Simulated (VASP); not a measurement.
Input of a VASP 6.6.1 run:

File INCAR:

```
PREC = Accurate
ENCUT = 500
EDIFF = 1E-6
ISMEAR = -1
SIGMA = 0.05
LREAL = F
LASPH = T
NELM = 120
ALGO = Normal
ISIF = 2
LWAVE = F
LCHARG = F
GGA = PS
NBANDS = 11
GGA_COMPAT = F
```

File KPOINTS:

```
Automatic mesh
0
Gamma
  14 14 14
```

File POSCAR:

```
Hf
1.0
   -1.8169539908      1.8169539908      1.8169539908
    1.8169539908     -1.8169539908      1.8169539908
    1.8169539908      1.8169539908     -1.8169539908
Hf
1
Direct
    0.0000000000      0.0000000000      0.0000000000
```

Potentials or basis: VASP PAW PBE potentials, release 64 (Hf_pv).

Command:

```bash
$ cat potpaw_PBE.64/Hf_pv/POTCAR > POTCAR
$ mpirun -np 1 vasp_std > vasp.out
```

Question: Estimate the band gap on the k mesh.

Answer: Zero (bands 5 and 6 overlap by 2.15 eV).

Question: What does it give for the pressure?

Answer: -10.8 GPa.

Caveat: the cell stands under tension; the PAW data sets were made with another functional, which shifts forces and pressure a little; spin-orbit coupling is left out, which moves the levels of the heavy elements.

Timing: the PBEsol single point behind this needed 15 s of wall time on one MPI rank of Intel Xeon 8481C. The host was shared with other jobs, which can slow a run.
